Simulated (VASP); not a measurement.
# Ti8AlN6 (a cell with a defect) in VASP: single point with LDA

Aim: the single point of Ti8AlN6 (a cell with a defect) with LDA.

Everything below comes from runs of VASP 6.6.1. Logs are shortened: lines on timing, memory, paths and dates and some standing lists are left out, and cuts for length are marked.

### 1 The cell of the first run

The cell holds a defect, 15 atoms: a = 6.006 Å, b = 6.006 Å, c = 6.006 Å, α = 60.00°, β = 60.00°, γ = 60.00°.

### 2 Single point, LDA

INCAR reads:

```
SYSTEM = Ti8AlN6
PREC = Accurate
ENCUT = 520
EDIFF = 1E-6
ISMEAR = 1
SIGMA = 0.1
LREAL = .False.
LASPH = .True.
NELM = 120
ALGO = Normal
ISIF = 2
LWAVE = .False.
LCHARG = .False.
GGA = CA
NBANDS = 78
GGA_COMPAT = .False.
```

KPOINTS reads:

```
Automatic mesh
0
Gamma
  4 4 4
  0 0 0
```

POSCAR reads:

```
Ti8AlN6
1.0
    0.0000000000      4.2465873400      4.2465873400
    4.2465873400      0.0000000000      4.2465873400
    4.2465873400      4.2465873400      0.0000000000
Ti Al N
8 1 6
Direct
   -0.0171955500     -0.0159227400      0.0226267500
   -0.0054857900     -0.0042187500      0.5109124400
   -0.0244359100      0.5257193000      0.0137706700
   -0.0244384800      0.5257106500      0.4970793000
    0.5244521900     -0.0231676200      0.0137695400
    0.5244453100     -0.0231689400      0.4970770800
    0.5054946800      0.5067650200     -0.0000728300
    0.5171999300      0.5184748000      0.4882133300
    0.2500064000      0.2512715200      0.7554311700
    0.2500045000      0.7512743900      0.2554232800
    0.2500041600      0.7512736500      0.7554223600
    0.7500059300      0.2512739100      0.2554209600
    0.7500026400      0.2512734600      0.7554248700
    0.7500052700      0.7512724900      0.2554246400
    0.7500051200      0.7512730100      0.7554230800
```

Potentials or basis: VASP PAW LDA potentials, release 64 (Ti_sv, Al, N).

Run with:

```sh
cat potpaw_LDA.64/Ti_sv/POTCAR potpaw_LDA.64/Al/POTCAR potpaw_LDA.64/N/POTCAR > POTCAR
mpirun -np 1 vasp_std > vasp.out
```

OUTCAR:

```text
SYSTEM = Ti8AlN6
   PREC = Accurate
   ENCUT = 520
   EDIFF = 1E-6
   ISMEAR = 1
   LREAL = .False.
   LASPH = .True.
   NELM = 120
   ISIF = 2
   GGA = CA

 ion  position               nearest neighbor table
   1  0.983  0.984  0.023-  14 1.98  12 2.13  10 2.13  13 2.13  11 2.13   9 2.27   5 2.80   6 2.80
                             3 2.80   4 2.80
   2  0.995  0.996  0.511-  15 2.08  10 2.12  12 2.12  11 2.12  13 2.12
   3  0.976  0.526  0.014-  14 1.99  15 2.06  11 2.13  12 2.13   9 2.26   5 2.71   8 2.80   1 2.80
                             4 2.90
   4  0.976  0.526  0.497-  14 1.99  15 2.06  13 2.13  10 2.13   9 2.26   6 2.71   1 2.80   8 2.80
                             3 2.90
   5  0.524  0.977  0.014-  14 1.99  15 2.06  13 2.13  10 2.13   9 2.26   3 2.71   8 2.80   1 2.80
                             6 2.90
   6  0.524  0.977  0.497-  14 1.99  15 2.06  11 2.13  12 2.13   9 2.26   4 2.71   1 2.80   8 2.80
                             5 2.90
   7  0.505  0.507  1.000-  15 2.08  13 2.12  11 2.12  12 2.12  10 2.12
   8  0.517  0.518  0.488-  14 1.98  10 2.13  12 2.13  11 2.13  13 2.13   9 2.27   5 2.80   3 2.80
                             6 2.80   4 2.80
   9  0.250  0.251  0.755-   5 2.26   3 2.26   6 2.26   4 2.26   1 2.27   8 2.27
  10  0.250  0.751  0.255-   2 2.12   7 2.12   8 2.13   1 2.13   5 2.13   4 2.13
  11  0.250  0.751  0.755-   7 2.12   2 2.12   8 2.13   1 2.13   3 2.13   6 2.13
  12  0.750  0.251  0.255-   2 2.12   7 2.12   1 2.13   8 2.13   6 2.13   3 2.13
  13  0.750  0.251  0.755-   7 2.12   2 2.12   1 2.13   8 2.13   5 2.13   4 2.13
  14  0.750  0.751  0.255-   8 1.98   1 1.98   3 1.99   5 1.99   4 1.99   6 1.99
  15  0.750  0.751  0.755-   6 2.06   4 2.06   5 2.06   3 2.06   2 2.08   7 2.08

  LATTYP: Found a face centered cubic cell.
 ALAT       =     8.4931746800

  Lattice vectors:

 A1 = (   0.0000000000,   4.2465873400,   4.2465873400)
 A2 = (   4.2465873400,   0.0000000000,   4.2465873400)
 A3 = (   4.2465873400,   4.2465873400,   0.0000000000)

Analysis of symmetry for initial positions (statically):
=====================================================================
 Subroutine PRICEL returns:
 Original cell was already a primitive cell.

 Routine SETGRP: Setting up the symmetry group for a
 face centered cubic supercell.

 Subroutine GETGRP returns: Found  2 space group operations
 (whereof  1 operations were pure point group operations)
 out of a pool of 48 trial point group operations.

The static configuration has the point symmetry C_1 .
 The point group associated with its full space group is C_1h.

Analysis of symmetry for dynamics (positions and initial velocities):
=====================================================================
 Subroutine PRICEL returns:
 Original cell was already a primitive cell.

 Routine SETGRP: Setting up the symmetry group for a
 face centered cubic supercell.

 Subroutine GETGRP returns: Found  2 space group operations
 (whereof  1 operations were pure point group operations)
 out of a pool of 48 trial point group operations.

The dynamic configuration has the point symmetry C_1 .
 The point group associated with its full space group is C_1h.

 Subroutine INISYM returns: Found  2 space group operations
 (whereof  1 operations are pure point group operations),
 and found     1 'primitive' translations

----------------------------------------------------------------------------------------

                                     Primitive cell

  volume of cell :     153.1617

  direct lattice vectors                    reciprocal lattice vectors
     0.000000000  4.246587340  4.246587340    -0.117741603  0.117741603  0.117741603
     4.246587340  0.000000000  4.246587340     0.117741603 -0.117741603  0.117741603
     4.246587340  4.246587340  0.000000000     0.117741603  0.117741603 -0.117741603

  length of vectors
     6.005581410  6.005581410  6.005581410     0.203934438  0.203934438  0.203934438

  position of ions in fractional coordinates (direct lattice)
     0.982804450  0.984077260  0.022626750
     0.994514210  0.995781250  0.510912440
     0.975564090  0.525719300  0.013770670
     0.975561520  0.525710650  0.497079300
     0.524452190  0.976832380  0.013769540
     0.524445310  0.976831060  0.497077080
     0.505494680  0.506765020  0.999927170
     0.517199930  0.518474800  0.488213330
     0.250006400  0.251271520  0.755431170
     0.250004500  0.751274390  0.255423280
     0.250004160  0.751273650  0.755422360
     0.750005930  0.251273910  0.255420960
     0.750002640  0.251273460  0.755424870
     0.750005270  0.751272490  0.255424640
     0.750005120  0.751273010  0.755423080

  ion indices of the primitive-cell ions
   primitive index   ion index
                 1           1
                 2           2
                 3           3
                 4           4
                 5           5
                 6           6
                 7           7
                 8           8
                 9           9
                10          10
                11          11
                12          12
                13          13
                14          14
                15          15

----------------------------------------------------------------------------------------

 KPOINTS: Automatic mesh

Automatic generation of k-mesh.
 Grid dimensions read from file:
 generate k-points for:    4    4    4

 Generating k-lattice:

  Cartesian coordinates                     Fractional coordinates (reciprocal lattice)
    -0.029435401  0.029435401  0.029435401     0.250000000  0.000000000  0.000000000
     0.029435401 -0.029435401  0.029435401     0.000000000  0.250000000  0.000000000
     0.029435401  0.029435401 -0.029435401     0.000000000  0.000000000  0.250000000

  Length of vectors
     0.050983610  0.050983610  0.050983610

  Shift w.r.t. Gamma in fractional coordinates (k-lattice)
     0.000000000  0.000000000  0.000000000

 Subroutine IBZKPT returns following result:
 ===========================================

 Found     24 irreducible k-points:

 Following reciprocal coordinates:
            Coordinates               Weight
  0.000000  0.000000  0.000000      1.000000
  0.250000  0.000000  0.000000      4.000000
  0.000000  0.000000  0.250000      2.000000
  0.250000  0.250000  0.250000      2.000000
  0.500000  0.000000  0.000000      2.000000
  0.000000  0.000000  0.500000      1.000000
[... 16 lines left out ...]
 -0.250000  0.500000  0.250000      4.000000
  0.250000 -0.250000  0.500000      2.000000
   k-points           NKPTS =     24   k-points in BZ     NKDIM =     24   number of bands    NBANDS=     78
   number of dos      NEDOS =    301   number of ions     NIONS =     15
   total plane-waves  NPLWV = 110592
   dimension x,y,z NGX =    48 NGY =   48 NGZ =   48
   dimension x,y,z NGXF=    96 NGYF=   96 NGZF=   96
   ions per type =               8   1   6
   NGX,Y,Z   is equivalent  to a cutoff of  13.29, 13.29, 13.29 a.u.
   NGXF,Y,Z  is equivalent  to a cutoff of  26.57, 26.57, 26.57 a.u.
 SYSTEM =  Ti8AlN6
   PREC   = accura    normal or accurate (medium, high low for compatibility)
   ISTART =      0    job   : 0-new  1-cont  2-samecut
   ICHARG =      2    charge: 1-file 2-atom 10-const
   ISPIN  =      1    spin polarized calculation?
   LNONCOLLINEAR =      F non collinear calculations
   LSORBIT =      F    spin-orbit coupling
   LASPH  =      T    aspherical Exc in radial PAW
   ENCUT  =  520.0 eV  38.22 Ry    6.18 a.u.  11.17 11.17 11.17*2*pi/ulx,y,z
   NELM   =    120;   NELMIN=  2; NELMDL= -5     # of ELM steps
   EDIFF  = 0.1E-05   stopping-criterion for ELM
   LREAL  =      F    real-space projection
   EDIFFG = 0.1E-04   stopping-criterion for IOM
   NSW    =      0    number of steps for IOM
   IBRION =     -1    ionic relax: 0-MD 1-quasi-New 2-CG
   NFREE  =      0    steps in history (QN), initial steepest desc. (CG)
   ISIF   =      2    stress and relaxation
   ISYM   =      2    0-nonsym 1-usesym 2-fastsym
   POTIM  = 0.5000    time-step for ionic-motion
   TEBEG  =    0.0;   TEEND  =   0.0 temperature during run
   PSTRESS=    0.0 pullay stress
   NELECT =     129.0000    total number of electrons
   NUPDOWN=      -1.0000    fix difference up-down
   EMIN   =  10.00;   EMAX   =-10.00  energy-range for DOS
   EFERMI =   0.00;   METHOD = LEGACY
   ISMEAR =     1;   SIGMA  =   0.10  broadening in eV -4-tet -1-fermi 0-gaus
   EFERMI_NEDOS =   21; number of points for ismear=-14 and -15
   IALGO  =     38    algorithm
   IMIX   =      4    mixing-type and parameters
     AMIX     =   0.40;   BMIX     =  1.00
     AMIX_MAG =   1.60;   BMIX_MAG =  1.00
  volume/ion in A,a.u.               =      10.21        68.91
  Fermi-wavevector in a.u.,A,eV,Ry     =   1.546042  2.921596 32.521277  2.390246
  Thomas-Fermi vector in A             =   2.651335
   LORBIT       =      0    0 simple, 1 ext, 2 COOP (PROOUT), +10 PAW based schemes
   GGA     = CA    functional components
   LHFCALC =     F    Hartree Fock is set to
   AEXX    =    0.0000 exact exchange contribution
   IVDW    =     0    specifies the selected vdW correction
   LEPSILON=     F    determine dielectric tensor
   LRPA    =     F    only Hartree local field effects (RPA)
 non-spin polarized calculation
 Methfessel and Paxton  Order N= 1 SIGMA  =   0.10
  energy-cutoff  :      520.00
  volume of cell :      153.16
 maximum number of plane-waves:      4156
 NGX is ok and might be reduce to    48
   NGX = 23   NGY = 23   NGZ = 23

 number of electron     128.9999997 magnetization

 Free energy of the ion-electron system (eV)
  ---------------------------------------------------
  ext. energy  EPLUGINS =         0.00000000
  ---------------------------------------------------
  free energy    TOTEN  =      -147.49250271 eV

  energy without entropy =     -147.48909261  energy(sigma->0) =     -147.49136601

 E-fermi :  11.0419     XC(G=0): -13.1367

 val. band max:       11.0326760830   @ k =   0.0000   0.5000   0.2500
 cond. band min:      11.0432108171   @ k =   0.5000   0.0000   0.0000
 fundamental gap:      0.0105347341
 Fermi energy:        11.0419095325

 k-point     1 :       0.0000    0.0000    0.0000
  band No.  band energies     occupation
      1     -45.7848      2.00000
      2     -45.7709      2.00000
      3     -45.5941      2.00000
      4     -45.5898      2.00000
      5     -45.2355      2.00000
      6     -45.2117      2.00000
[... 68 lines left out ...]
     75      13.0603      0.00000
     76      13.1597      0.00000

 k-point     2 :       0.2500    0.0000    0.0000
  band No.  band energies     occupation
      1     -45.7812      2.00000
      2     -45.7713      2.00000
      3     -45.5954      2.00000
      4     -45.5895      2.00000
      5     -45.2355      2.00000
      6     -45.2096      2.00000
[... 68 lines left out ...]
     75      13.1134      0.00000
     76      13.1853      0.00000

 k-point     3 :       0.0000    0.0000    0.2500
  band No.  band energies     occupation
      1     -45.7810      2.00000
      2     -45.7713      2.00000
      3     -45.5956      2.00000
      4     -45.5895      2.00000
      5     -45.2335      2.00000
      6     -45.2162      2.00000
[... 1648 lines left out ...]
     75      12.9043     -0.00000
     76      12.9966     -0.00000

 k-point    24 :       0.2500   -0.2500    0.5000
  band No.  band energies     occupation
      1     -45.7737      2.00000
      2     -45.7718      2.00000
      3     -45.5989      2.00000
      4     -45.5911      2.00000
      5     -45.2251      2.00000
      6     -45.2178      2.00000
[... 68 lines left out ...]
     75      12.7704     -0.00000
     76      12.8644     -0.00000
 [bands above 76 left out]

------------------------ aborting loop because EDIFF is reached ----------------------------------------

  FORCE on cell =-STRESS in cart. coord.  units (eV):
  Direction    XX          YY          ZZ          XY          YZ          ZX
  --------------------------------------------------------------------------------------
  -------------------------------------------------------------------------------------
  Total       10.0632643     10.0632643      7.8299879     -2.2748355     -0.0005319     -0.0005326
  in kB      105.2687060    105.2687060     81.9070903    -23.7963526     -0.0055643     -0.0055716
  external PRESSURE =      97.4815007 kB  Pullay stress =       0.0000000 kB

 VOLUME and BASIS-vectors are now :
 -----------------------------------------------------------------------------
  energy-cutoff  :      520.00
  volume of cell :      153.16
      direct lattice vectors                 reciprocal lattice vectors
     0.000000000  4.246587340  4.246587340    -0.117741603  0.117741603  0.117741603
     4.246587340  0.000000000  4.246587340     0.117741603 -0.117741603  0.117741603
     4.246587340  4.246587340  0.000000000     0.117741603  0.117741603 -0.117741603

 POSITION                                       TOTAL-FORCE (eV/Angst)
 -----------------------------------------------------------------------------------
      4.27506      4.26965      8.35253        -0.000127     -0.000127     -0.213352
      6.39831      6.39293      8.45196         0.000117      0.000117     -0.299626
      2.29099      4.20130      6.37533         0.229553     -0.268436     -0.000143
      4.34337      6.25370      6.37528         0.268434     -0.229470     -0.000046
      4.20668      2.28561      6.37534        -0.268436      0.229553     -0.000143
      6.25908      4.33798      6.37530        -0.229470      0.268434     -0.000046
      6.39830      6.39291      4.29865         0.000210      0.000210      0.299794
      4.27499      4.26958      4.39808         0.000248      0.000248      0.213484
      4.27505      4.26968      2.12872        -0.000485     -0.000485     -0.000100
      4.27503      2.14634      4.25202        -0.000047     -0.000070     -0.000106
      6.39832      4.26963      4.25201         0.000063     -0.000147      0.000128
      2.15172      4.26963      4.25202        -0.000070     -0.000047     -0.000106
      4.27503      6.39293      4.25201        -0.000147      0.000063      0.000128
      4.27503      4.26965      6.37531         0.000230      0.000230      0.000138
      6.39832      6.39293      6.37531        -0.000073     -0.000073     -0.000001
 -----------------------------------------------------------------------------------
    total drift:                               -0.155864      0.155575      0.000329

  FREE ENERGIE OF THE ION-ELECTRON SYSTEM (eV)
  ---------------------------------------------------
  free  energy   TOTEN  =      -147.4925027056 eV

  energy  without entropy=     -147.4890926072  energy(sigma->0) =     -147.49136601
```

Wall time 14 min (1 thread of Oxide Virtual Turin-like, shared host); peak memory 0.35 GiB.

What came out:

```
Free energy            : -147.4925 eV
Pressure               : 9.7 GPa
Largest force          : 0.353 eV/Å
Band gap on the k mesh : zero (an odd number of electrons rules out a gap without spin polarisation)
```

Forces in eV/Å, atoms in the order of the input:
```
Ti   0.000  0.000 -0.213
Ti   0.000  0.000 -0.300
Ti   0.230 -0.268  0.000
Ti   0.268 -0.229  0.000
Ti  -0.268  0.230  0.000
Ti  -0.229  0.268  0.000
Ti   0.000  0.000  0.300
Ti   0.000  0.000  0.213
Al   0.000  0.000  0.000
N    0.000  0.000  0.000
N    0.000  0.000  0.000
N    0.000  0.000  0.000
N    0.000  0.000  0.000
N    0.000  0.000  0.000
N    0.000  0.000  0.000
```

Stress tensor (GPa, compression positive):
```
10.53 -2.38  0.00
-2.38 10.53  0.00
 0.00  0.00  8.19
```
